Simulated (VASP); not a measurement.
# NbCoO4 in VASP: single point with PBE

Aim: the single point of NbCoO4 with PBE.

All numbers are computed with VASP 6.6.1; they aren't measurements. Logs are shortened: lines on timing, memory, paths and dates and some standing lists are left out, and cuts for length are marked.

### Step 1. The cell of the first run

The cell holds a disordered packing, 12 atoms: a = 5.001 Å, b = 5.622 Å, c = 5.884 Å, α = 86.98°, β = 107.10°, γ = 71.27°.

### Step 2. Single point, PBE

Input file INCAR:

```
  ALGO = Normal
  EDIFF = 1E-6
  ENCUT = 520
  GGA = PE
  GGA_COMPAT = False
  ISIF = 2
  ISMEAR = -1
  LASPH = True
  LCHARG = False
  LREAL = False
  LWAVE = False
  NBANDS = 58
  NELM = 120
  PREC = Accurate
  SIGMA = 0.1
```

Input file KPOINTS:

```
Automatic mesh
0
Gamma
  4 4 3
  0.5 0.5 0
```

Input file POSCAR:

```
NbCoO4
1.0
    4.7490050000      1.1824230000     -1.0300720000
    0.6690380000      5.5409220000      0.6791170000
   -0.4658750000     -0.3465380000      5.8551320000
Co Nb O
2 2 8
Direct
    0.0614390000      0.7407670000      0.9939210000
    0.3928210000      0.2814400000      0.9333070000
    0.4526710000      0.7743880000      0.7148540000
    0.7148160000      0.2099590000      0.5827950000
    0.0549370000      0.5747320000      0.5998780000
    0.8262130000      0.2785460000      0.1986670000
    0.1709320000      0.0692190000      0.1537990000
    0.5840130000      0.9596030000      0.2493860000
    0.1909430000      0.1995970000      0.4392540000
    0.0009040000      0.8885930000      0.3383990000
    0.5660080000      0.6101450000      0.1551140000
    0.9209780000      0.3972710000      0.9453960000
```

Potentials or basis: VASP PAW PBE potentials, release 64 (Co, Nb_sv, O).

The run is started by

```console
$ cat potpaw_PBE.64/Co/POTCAR potpaw_PBE.64/Nb_sv/POTCAR potpaw_PBE.64/O/POTCAR > POTCAR
$ mpirun -np 1 vasp_std > vasp.out
```

OUTCAR:

```text
EDIFF = 1E-6
   ENCUT = 520
   GGA = PE
   ISIF = 2
   ISMEAR = -1
   LASPH = True
   LREAL = False
   NELM = 120
   PREC = Accurate

 ion  position               nearest neighbor table
   1  0.061  0.741  0.994-  12 2.26   7 2.26  11 2.27  10 2.30   5 2.54   2 2.69   3 2.94   3 2.94

   2  0.393  0.281  0.933-  12 2.26   6 2.26   8 2.27   5 2.31   7 2.42   1 2.69   4 2.94
   3  0.453  0.774  0.715-   1 2.94   1 2.94
   4  0.715  0.210  0.583-   2 2.94
   5  0.055  0.575  0.600-   2 2.31   1 2.54
   6  0.826  0.279  0.199-  12 1.85   9 1.85   7 1.85  11 1.85   2 2.26
   7  0.171  0.069  0.154-   6 1.85   8 1.85   9 1.86  12 1.96   1 2.26   2 2.42
   8  0.584  0.960  0.249-   7 1.85  10 1.89   2 2.27
   9  0.191  0.200  0.439-   6 1.85   7 1.86
  10  0.001  0.889  0.338-   8 1.89   1 2.30
  11  0.566  0.610  0.155-   6 1.85   1 2.27
  12  0.921  0.397  0.945-   6 1.85   7 1.96   2 2.26   1 2.26

  LATTYP: Found a triclinic cell.
 ALAT       =     5.6223329993
 B/A-ratio  =     1.4851146314
 C/A-ratio  =     0.8895278789
 COS(alpha) =     0.0090048144
 COS(beta)  =     0.3211205332
 COS(gamma) =     0.7105087012

  Lattice vectors:

 A1 = (   0.6690380000,   5.5409220000,   0.6791170000)
 A2 = (   0.2031630000,   5.1943840000,   6.5342490000)
 A3 = (   4.7490050000,   1.1824230000,  -1.0300720000)

Analysis of symmetry for initial positions (statically):
=====================================================================
 Subroutine PRICEL returns:
 Original cell was already a primitive cell.

 Routine SETGRP: Setting up the symmetry group for a
 triclinic supercell.

 Subroutine GETGRP returns: Found  1 space group operations
 (whereof  1 operations were pure point group operations)
 out of a pool of  2 trial point group operations.

The static configuration has the point symmetry C_1 .

Analysis of symmetry for dynamics (positions and initial velocities):
=====================================================================
 Subroutine PRICEL returns:
 Original cell was already a primitive cell.

 Routine SETGRP: Setting up the symmetry group for a
 triclinic supercell.

 Subroutine GETGRP returns: Found  1 space group operations
 (whereof  1 operations were pure point group operations)
 out of a pool of  2 trial point group operations.

The dynamic configuration has the point symmetry C_1 .

 Subroutine INISYM returns: Found  1 space group operations
 (whereof  1 operations are pure point group operations),
 and found     1 'primitive' translations

----------------------------------------------------------------------------------------

                                     Primitive cell

  volume of cell :     147.7626

  direct lattice vectors                    reciprocal lattice vectors
     4.749005000  1.182423000 -1.030072000     0.221153194 -0.028651970  0.015900709
     0.669038000  5.540922000  0.679117000    -0.044438064  0.184932909  0.007409517
    -0.465875000 -0.346538000  5.855132000     0.044060895 -0.026490381  0.172728291

  length of vectors
     5.001221947  5.622332999  5.883850681     0.223567670  0.190341334  0.180216995

  position of ions in fractional coordinates (direct lattice)
     0.061439000  0.740767000  0.993921000
     0.392821000  0.281440000  0.933307000
     0.452671000  0.774388000  0.714854000
     0.714816000  0.209959000  0.582795000
     0.054937000  0.574732000  0.599878000
     0.826213000  0.278546000  0.198667000
     0.170932000  0.069219000  0.153799000
     0.584013000  0.959603000  0.249386000
     0.190943000  0.199597000  0.439254000
     0.000904000  0.888593000  0.338399000
     0.566008000  0.610145000  0.155114000
     0.920978000  0.397271000  0.945396000

  ion indices of the primitive-cell ions
   primitive index   ion index
                 1           1
                 2           2
                 3           3
                 4           4
                 5           5
                 6           6
                 7           7
                 8           8
                 9           9
                10          10
                11          11
                12          12

----------------------------------------------------------------------------------------

 KPOINTS: Automatic mesh

Automatic generation of k-mesh.
 Grid dimensions read from file:
 generate k-points for:    4    4    3

 Generating k-lattice:

  Cartesian coordinates                     Fractional coordinates (reciprocal lattice)
     0.055288298 -0.007162993  0.003975177     0.250000000 -0.000000000  0.000000000
    -0.011109516  0.046233227  0.001852379     0.000000000  0.250000000  0.000000000
     0.014686965 -0.008830127  0.057576097    -0.000000000  0.000000000  0.333333333

  Length of vectors
     0.055891918  0.047585333  0.060072332

  Shift w.r.t. Gamma in fractional coordinates (k-lattice)
     0.500000000  0.500000000  0.000000000

 Subroutine IBZKPT returns following result:
 ===========================================

 Found     24 irreducible k-points:

 Following reciprocal coordinates:
            Coordinates               Weight
  0.125000  0.125000  0.000000      2.000000
  0.375000  0.125000 -0.000000      2.000000
 -0.375000  0.125000  0.000000      2.000000
 -0.125000  0.125000  0.000000      2.000000
  0.125000  0.375000  0.000000      2.000000
  0.375000  0.375000  0.000000      2.000000
[... 16 lines left out ...]
 -0.375000 -0.125000  0.333333      2.000000
 -0.125000 -0.125000  0.333333      2.000000
   k-points           NKPTS =     24   k-points in BZ     NKDIM =     24   number of bands    NBANDS=     58
   number of dos      NEDOS =    301   number of ions     NIONS =     12
   total plane-waves  NPLWV =  80640
   dimension x,y,z NGX =    40 NGY =   42 NGZ =   48
   dimension x,y,z NGXF=    80 NGYF=   84 NGZF=   96
   ions per type =               2   2   8
   NGX,Y,Z   is equivalent  to a cutoff of  13.30, 12.42, 13.56 a.u.
   NGXF,Y,Z  is equivalent  to a cutoff of  26.59, 24.84, 27.12 a.u.
 SYSTEM =  unknown system
   PREC   = accura    normal or accurate (medium, high low for compatibility)
   ISTART =      0    job   : 0-new  1-cont  2-samecut
   ICHARG =      2    charge: 1-file 2-atom 10-const
   ISPIN  =      1    spin polarized calculation?
   LNONCOLLINEAR =      F non collinear calculations
   LSORBIT =      F    spin-orbit coupling
   LASPH  =      T    aspherical Exc in radial PAW
   ENCUT  =  520.0 eV  38.22 Ry    6.18 a.u.   9.30 10.45 10.94*2*pi/ulx,y,z
   NELM   =    120;   NELMIN=  2; NELMDL= -5     # of ELM steps
   EDIFF  = 0.1E-05   stopping-criterion for ELM
   LREAL  =      F    real-space projection
   EDIFFG = 0.1E-04   stopping-criterion for IOM
   NSW    =      0    number of steps for IOM
   IBRION =     -1    ionic relax: 0-MD 1-quasi-New 2-CG
   NFREE  =      0    steps in history (QN), initial steepest desc. (CG)
   ISIF   =      2    stress and relaxation
   ISYM   =      2    0-nonsym 1-usesym 2-fastsym
   POTIM  = 0.5000    time-step for ionic-motion
   TEBEG  =    0.0;   TEEND  =   0.0 temperature during run
   PSTRESS=    0.0 pullay stress
   NELECT =      92.0000    total number of electrons
   NUPDOWN=      -1.0000    fix difference up-down
   EMIN   =  10.00;   EMAX   =-10.00  energy-range for DOS
   EFERMI =   0.00;   METHOD = LEGACY
   ISMEAR =    -1;   SIGMA  =   0.10  broadening in eV -4-tet -1-fermi 0-gaus
   EFERMI_NEDOS =   21; number of points for ismear=-14 and -15
   IALGO  =     38    algorithm
   IMIX   =      4    mixing-type and parameters
     AMIX     =   0.40;   BMIX     =  1.00
     AMIX_MAG =   1.60;   BMIX_MAG =  1.00
  volume/ion in A,a.u.               =      12.31        83.10
  Fermi-wavevector in a.u.,A,eV,Ry     =   1.397921  2.641687 26.588273  1.954183
  Thomas-Fermi vector in A             =   2.521130
   LORBIT       =      0    0 simple, 1 ext, 2 COOP (PROOUT), +10 PAW based schemes
   GGA     = PE    functional components
   LHFCALC =     F    Hartree Fock is set to
   AEXX    =    0.0000 exact exchange contribution
   IVDW    =     0    specifies the selected vdW correction
   LEPSILON=     F    determine dielectric tensor
   LRPA    =     F    only Hartree local field effects (RPA)
 non-spin polarized calculation
  energy-cutoff  :      520.00
  volume of cell :      147.76
 maximum number of plane-waves:      3996
 NGX is ok and might be reduce to    40

 number of electron      92.0000003 magnetization

 Free energy of the ion-electron system (eV)
  ---------------------------------------------------
  ext. energy  EPLUGINS =         0.00000000
  ---------------------------------------------------
  free energy    TOTEN  =       -64.91898454 eV

  energy without entropy =      -64.43265773  energy(sigma->0) =      -64.67582114

 E-fermi :   5.1489     XC(G=0): -11.1188

 val. band max:        5.1336215828   @ k =  -0.3750  -0.1250   0.3333
 cond. band min:       5.1544745665   @ k =   0.3750  -0.1250   0.3333
 fundamental gap:      0.0208529837
 Fermi energy:         5.1489141744

 k-point     1 :       0.1250    0.1250    0.0000
  band No.  band energies     occupation
      1     -51.1816      2.00000
      2     -51.1141      2.00000
      3     -27.1947      2.00000
      4     -27.1499      2.00000
      5     -27.1128      2.00000
      6     -27.0780      2.00000
[... 50 lines left out ...]
     57       6.8229      0.00000
     58       7.1168      0.00000

 k-point     2 :       0.3750    0.1250   -0.0000
  band No.  band energies     occupation
      1     -51.1811      2.00000
      2     -51.1146      2.00000
      3     -27.2020      2.00000
      4     -27.1451      2.00000
      5     -27.1068      2.00000
      6     -27.0825      2.00000
[... 1337 lines left out ...]
      2     -51.1141      2.00000
      3     -27.1951      2.00000
      4     -27.1498      2.00000
      5     -27.1130      2.00000
      6     -27.0783      2.00000
[... 50 lines left out ...]
     57       6.8219      0.00000
     58       6.9500      0.00000

------------------------ aborting loop because EDIFF is reached ----------------------------------------

  FORCE on cell =-STRESS in cart. coord.  units (eV):
  Direction    XX          YY          ZZ          XY          YZ          ZX
  --------------------------------------------------------------------------------------
  -------------------------------------------------------------------------------------
  Total      -19.8060435    -12.6620022    -22.4016373     -2.2794416     -1.7817438     -6.4572774
  in kB     -214.7552579   -137.2930206   -242.8990617    -24.7157928    -19.3192976    -70.0157139
  external PRESSURE =    -198.3157801 kB  Pullay stress =       0.0000000 kB

 VOLUME and BASIS-vectors are now :
 -----------------------------------------------------------------------------
  energy-cutoff  :      520.00
  volume of cell :      147.76
      direct lattice vectors                 reciprocal lattice vectors
     4.749005000  1.182423000 -1.030072000     0.221153194 -0.028651970  0.015900709
     0.669038000  5.540922000  0.679117000    -0.044438064  0.184932909  0.007409517
    -0.465875000 -0.346538000  5.855132000     0.044060895 -0.026490381  0.172728291

 POSITION                                       TOTAL-FORCE (eV/Angst)
 -----------------------------------------------------------------------------------
      0.32433      3.83275      6.25932         0.404691      0.840716     -0.523602
      1.61900      1.70049      5.25113        -0.257523     -0.204012     -0.025384
      2.33480      4.57835      4.24518        -1.292359     -0.993319      0.501266
      3.26363      1.80662      2.81862        -0.172484     -0.586294     -0.854689
      0.36595      3.04162      3.84609         1.829139      0.240458      2.682425
      4.01749      2.45149      0.50133        -5.414035      0.944136      0.778637
      0.78642      0.53235      0.77145         2.260623     -2.906022     -1.692271
      3.29931      5.92121      1.51030        -0.667608      1.945796      0.790931
      0.83569      1.17951      2.51075         4.710432     -0.058681      4.069515
      0.44114      4.80743      2.58390         0.657766     -2.228928      0.286971
      3.02392      3.99627      0.73954        -1.816934     -0.668172     -1.660554
      4.19908      2.96262      4.85654        -0.241708      3.674321     -4.353244
 -----------------------------------------------------------------------------------
    total drift:                                0.000144      0.000459     -0.000633

  FREE ENERGIE OF THE ION-ELECTRON SYSTEM (eV)
  ---------------------------------------------------
  free  energy   TOTEN  =       -64.9189845385 eV

  energy  without entropy=      -64.4326577341  energy(sigma->0) =      -64.67582114
```

Run time: 11 min. Hardware: 1 thread of Intel Xeon 8481C, shared host; peak memory 0.37 GiB.

Results:

| Quantity | Value |
| --- | --- |
| Free energy | -64.9190 eV |
| Pressure | -19.8 GPa |
| Largest force | 6.225 eV/Å |
| Band gap on the k mesh | zero (bands 46 and 47 overlap by 0.06 eV) |

Forces on the atoms (eV/Å):
```
Co   0.405  0.841 -0.524
Co  -0.258 -0.204 -0.025
Nb  -1.292 -0.993  0.501
Nb  -0.172 -0.586 -0.855
O    1.829  0.240  2.682
O   -5.414  0.944  0.779
O    2.261 -2.906 -1.692
O   -0.668  1.946  0.791
O    4.710 -0.059  4.070
O    0.658 -2.229  0.287
O   -1.817 -0.668 -1.661
O   -0.242  3.674 -4.353
```

Levels at points of the mesh, in eV from the Fermi level:
```tsv
k point	band 43	band 44	band 45	band 46	band 47	band 48	band 49	band 50
(0.12, 0.12, 0.00)	-0.52	-0.38	-0.27	-0.18	0.03	0.19	0.31	0.52
```

Caveat: the k points lie up to 0.38 Å⁻¹ apart; the run has no spin polarisation; semilocal functionals often make such compounds metallic where correlation or magnetic order opens a gap, which also shifts bond lengths. Spin polarisation is off, so any magnetic state and its effect on volume and gap are missing.

The gap in the log of VASP goes by the Fermi energy; the results here count the filled bands.